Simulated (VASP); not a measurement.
Set up this calculation in VASP 6.6.1, as the native input.

- Task: single point
- Functional: LDA
- Potentials or basis: VASP PAW LDA potentials, release 64 (Nb_sv)
- Cutoff: 500 eV
- k mesh: 10 × 10 × 5
- Occupations: fermi-dirac, width 0.1 eV
- Spin: no spin polarisation
- Dipole correction: no
- Further INCAR settings: ALGO = Normal; EDIFF = 1e-06; NBANDS = 20

The structure of Nb lies in POSCAR:

```
Nb
1.0
    2.8167668166      0.0000000000      0.0000000000
   -1.4083834083      2.4393916197      0.0000000000
    0.0000000000      0.0000000000      5.2371071868
Nb
2
Direct
    0.3333333333      0.6666666667      0.2500000000
    0.6666666667      0.3333333333      0.7500000000
```

This isn't the form of Nb at room conditions, which is bcc.

One way to write it, as run:

INCAR

```
SYSTEM = Nb
ALGO = Normal
EDIFF = 1E-6
ENCUT = 500
GGA = CA
GGA_COMPAT = .FALSE.
ISIF = 2
ISMEAR = -1
LASPH = .TRUE.
LCHARG = .TRUE.
LELF = .TRUE.
LREAL = .FALSE.
LVHAR = .TRUE.
LWAVE = .FALSE.
NBANDS = 20
NELM = 120
PREC = Accurate
SIGMA = 0.1
```

KPOINTS

```
k-points
0
G
  10 10 5
  0 0 0
```

Potentials or basis: VASP PAW LDA potentials, release 64 (Nb_sv).

Command:

```sh
$ cat potpaw_LDA.64/Nb_sv/POTCAR > POTCAR
$ mpirun -np 1 vasp_std > vasp.out
```

It gave:

```yaml
Pressure: -3.6 GPa
Band_gap_on_the_k_mesh: zero (bands 13 and 14 overlap by 2.04 eV)
```

Caveat: the cell stands under tension.

Wall time 26 s on 1 thread of Intel(R) Xeon(R) Processor (Emerald Rapids), on a shared host, peak memory 0.15 GiB.
